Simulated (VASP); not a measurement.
A run of VASP 6.6.1:

Contents of INCAR:

```
PREC = Accurate
ENCUT = 520
EDIFF = 1E-6
ISMEAR = 0
SIGMA = 0.1
LREAL = F
LASPH = T
NELM = 80
ALGO = Normal
ISIF = 2
LWAVE = F
LCHARG = F
GGA = PS
NBANDS = 56
```

Contents of KPOINTS:

```
Automatic mesh
0
Gamma
  6 6 6
```

Contents of POSCAR:

```
TiSb2
1.0
    6.7013894309      0.0000000000      0.0000000000
    0.0000000000      6.7013894309      0.0000000000
    0.0000000000      0.0000000000      5.6797673242
Ti Sb
4 8
Direct
    0.0000000000      0.0000000000      0.2500000000
    0.0000000000      0.0000000000      0.7500000000
    0.5000000000      0.5000000000      0.7500000000
    0.5000000000      0.5000000000      0.2500000000
    0.1530026771      0.6530026771      0.0000000000
    0.3469973229      0.1530026771      0.0000000000
    0.3469973229      0.8469973229      0.5000000000
    0.1530026771      0.3469973229      0.5000000000
    0.6530026771      0.1530026771      0.5000000000
    0.8469973229      0.6530026771      0.5000000000
    0.8469973229      0.3469973229      0.0000000000
    0.6530026771      0.8469973229      0.0000000000
```

Potentials or basis: VASP PAW PBE potentials, release 64 (Ti_sv, Sb).

Run with:

```sh
$ cat potpaw_PBE.64/Ti_sv/POTCAR potpaw_PBE.64/Sb/POTCAR > POTCAR
$ mpirun -np 1 vasp_std > vasp.out
```

Hardware: 1 thread of Intel(R) Xeon(R) Platinum 8175M CPU @ 2.50GHz (Skylake/Cascade Lake), with other jobs on the host.

Task: How long does it take, and how much memory?

Result: Run time: 11 min on 1 thread of Intel(R) Xeon(R) Platinum 8175M CPU @ 2.50GHz (Skylake/Cascade Lake), on a shared host, peak memory 0.59 GiB. Counts: scf iterations 14, k points 40.
